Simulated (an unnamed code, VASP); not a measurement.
# One calculation of PbI2, two programs

```
Pb I
1.0
     4.56573    0.00000    0.00000
    -2.28286    3.95403    0.00000
     0.00000    0.00000    7.04108
Pb I
1 2
Cartesian
  0.0000 0.0000 0.0000
  0.0000 2.6360 1.8784
  2.2829 1.3180 5.1627
```

Alike in both runs: task single point; functional HSE06; k mesh 6 × 6 × 2; no spin polarisation.

```csv
,VASP,unnamed code
version,VASP 6.6.1,unnamed code
potentials or method,"VASP PAW PBE potentials, release 64 (Pb_d, I)","plane waves, PAW"
plane-wave cutoff (eV),400,420
occupations,"gaussian, width 0.01 eV",fixed
valence electrons in the cell,28,48
```

```csv
,VASP,unnamed code,unnamed code less VASP
gap on the k mesh at the Fermi level (eV),2.93,2.93,+0.003
pressure (GPa),0.7,0.7,+0.05
"traceless stress, the component that is largest in VASP (GPa)",-0.09,-0.08,+0.006
rms of the force components (eV/Å),0.036,0.035,-0.0016
```

Atom by atom the forces differ by 0.002 eV/Å (rms over components). VASP's potentials hold 28 valence electrons a cell and the unnamed code's 48, so a difference there can come from the potentials and not from the codes. The unnamed code's warnings: stress exchange threshold loose, stress scf threshold loose.

The k mesh is coarse, so the values compare programs but aren't converged. Neither program's run includes spin-orbit coupling.

How long it took:

- unnamed code: 63 s of wall time on 4 threads of an Arm Neoverse N1, started by `dft run input.yaml --threads 4 --pin off --max-ram 3686MiB --backend cpu --events-out ev --progress --plain --runs-dir out`.

Each time is that of a single run on a host shared with other jobs, which can slow it. A time includes anything else that the run computed. The unnamed code was a development build. These times show the scale of the cost.
